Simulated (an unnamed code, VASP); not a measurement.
# La in VASP and in the unnamed code

```xyz
4
Lattice="3.5996 0.0000 0.0000 -1.7998 3.1174 0.0000 0.0000 0.0000 11.5524" Properties=species:S:1:pos:R:3 pbc="T T T"
La   -1.7998    3.1174    0.0000
La    1.7998    3.1174    5.7762
La    0.0000    2.0782    8.6643
La    1.7998    1.0391    2.8881
```

Alike in both runs: task single point; functional LDA; k mesh 10 × 10 × 3; occupations fermi-dirac, width 0.6 eV; no spin polarisation.

```csv
,VASP,unnamed code
version,VASP 6.6.1,unnamed code
potentials or method,"VASP PAW LDA potentials, release 64 (La), cutoff 520 eV","plane waves (420 eV) with PAW, scalar-relativistic"
valence electrons in the cell,44,44
```

The unnamed code gave:

- pressure (GPa): 4.0
- traceless stress, the component that is largest in VASP (GPa): 0.49

**Question.** What did VASP give for the same quantities?

**Answer.** Pressure (GPa): 2.9; traceless stress, the component that is largest in VASP (GPa): 0.56.

LDA's correlation is that of Perdew and Zunger in VASP and of Perdew and Wang (1992) in the unnamed code.

Spin-orbit coupling is off throughout.

Run times:

|  | VASP | unnamed code |
| --- | --- | --- |
| wall time | not given | 8.1 s |
| run on | 1 core | 2 threads |
| processor | Intel Xeon 6975P-C | Arm Neoverse V1 |
| launch command | `mpirun -np 1 vasp_std > vasp.out` | `dft run input.yaml --threads 2 --pin off --max-ram 5120MiB --backend cpu --events-out ev --progress --plain --runs-dir out` |

Each run was timed once on a host shared with other jobs, which can slow it. A run may also have computed things that aren't shown. The unnamed code was a development build. These times show the scale of the cost.
